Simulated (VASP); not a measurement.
Al: single point with PBEsol

The system is Al, a slab with vacuum.

```
CELL_PARAMETERS angstrom
4.18072 0.00000 0.00000
0.00000 4.18072 0.00000
0.00000 0.00000 28.07518
ATOMIC_POSITIONS crystal
Al 0.50000 0.00000 0.57996
Al 0.00000 0.50000 0.57996
Al 0.00000 0.00000 0.65227
Al 0.50000 0.50000 0.65323
Al 0.50000 0.00000 0.72365
Al 0.00000 0.50000 0.72365
Al 0.00000 0.00000 0.79599
Al 0.50000 0.50000 0.79434
```

```json
{"Program": "VASP 6.6.1", "Task": "single point", "Functional": "PBEsol", "Potentials or basis": "VASP PAW PBE potentials, release 64 (Al)", "Cutoff": "400 eV", "k mesh": "8 × 8 × 1", "Occupations": "methfessel-paxton, width 0.1 eV", "Spin": "no spin polarisation"}
```

- Largest force: 0.074 eV/Å
- Band gap on the k mesh: zero (bands 12 and 13 overlap by 1.13 eV)

Forces in eV/Å, atoms in the order of the input:
```
Al   0.000  0.000  0.074
Al   0.000  0.000  0.074
Al   0.000  0.000  0.019
Al   0.000  0.000 -0.071
Al   0.000  0.000 -0.050
Al   0.000  0.000 -0.050
Al   0.000  0.000 -0.055
Al   0.000  0.000  0.060
```

Levels at points of the mesh, in eV from the Fermi level:
| k point | band 10 | band 11 | band 12 | band 13 | band 14 | band 15 |
| --- | --- | --- | --- | --- | --- | --- |
| (0.00, 0.00, 0.00) | -1.16 | -1.16 | 0.04 | 0.06 | 0.84 | 0.84 |
| (0.50, 0.00, 0.00) | -0.52 | 0.35 | 0.38 | 0.64 | 0.65 | 0.79 |
| (0.50, 0.50, 0.00) | -2.59 | -2.58 | -2.57 | 0.18 | 0.19 | 0.19 |

It took 5.1 min on 1 thread of Intel Xeon 8481C, on a shared host, peak memory 0.39 GiB.

Caveat: the PAW data sets were made with another functional, which shifts forces and pressure a little.
